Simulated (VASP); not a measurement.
Input of a VASP 6.6.1 run:

File INCAR:

```
PREC     = Accurate       # precision mode
ENCUT    = 400            # plane-wave cutoff, eV
EDIFF    = 1E-6           # SCF threshold, eV
ISMEAR   = 0              # smearing method
SIGMA    = 0.02           # smearing width, eV
LREAL    = False          # projectors in reciprocal space
LASPH    = True           # aspherical terms in the spheres
NELM     = 120            # most SCF steps
ALGO     = Normal         # electronic algorithm
ISIF     = 2              # what is computed and relaxed
LWAVE    = False          # write WAVECAR
LCHARG   = False          # write CHGCAR
LDIPOL   = True         
IDIPOL   = 3            
DIPOL    = 0.5 0.5 0.500
GGA      = PE             # functional
IVDW     = 12             # dispersion correction
NBANDS   = 19             # bands
GGA_COMPAT= False        
NELMDL   = -8
```

Contents of KPOINTS:

```
Automatic mesh
0
Gamma
  9 9 1
```

POSCAR

```
ZrS2
1.0
    3.7219549235      0.0000000000      0.0000000000
   -1.8609774617      3.2233075155      0.0000000000
    0.0000000000      0.0000000000     32.0000000000
Zr S
1 2
Direct
    0.0000000000      0.0000000000      0.5000000000
    0.3333333333      0.6666666667      0.5444958284
    0.6666666667      0.3333333333      0.4555041716
```

Potentials or basis: VASP PAW PBE potentials, release 64 (Zr_sv, S).

Run with:

```sh
$ cat potpaw_PBE.64/Zr_sv/POTCAR potpaw_PBE.64/S/POTCAR > POTCAR
$ mpirun -np 1 vasp_std > vasp.out
```

Estimate the dispersion energy per atom.

-0.237 eV.

What does it give for the largest force?

0.011 eV/Å.

Estimate the band gap on the k mesh.

1.35 eV (least direct gap 1.71 eV).

Forces in eV/Å, atoms in the order of the input:
```
Zr   0.000  0.000  0.000
S    0.000  0.000  0.011
S    0.000  0.000 -0.011
```

Caveat: the cell differs from its parent crystal (biaxial strain +0.020, then relaxed in part).

Run time: the PBE+D3(BJ) single point behind this (3 atoms in its input) took 56 s of wall time on one MPI rank of AMD EPYC 9R45 (Zen 5). The host was shared with other jobs, which can slow a run.
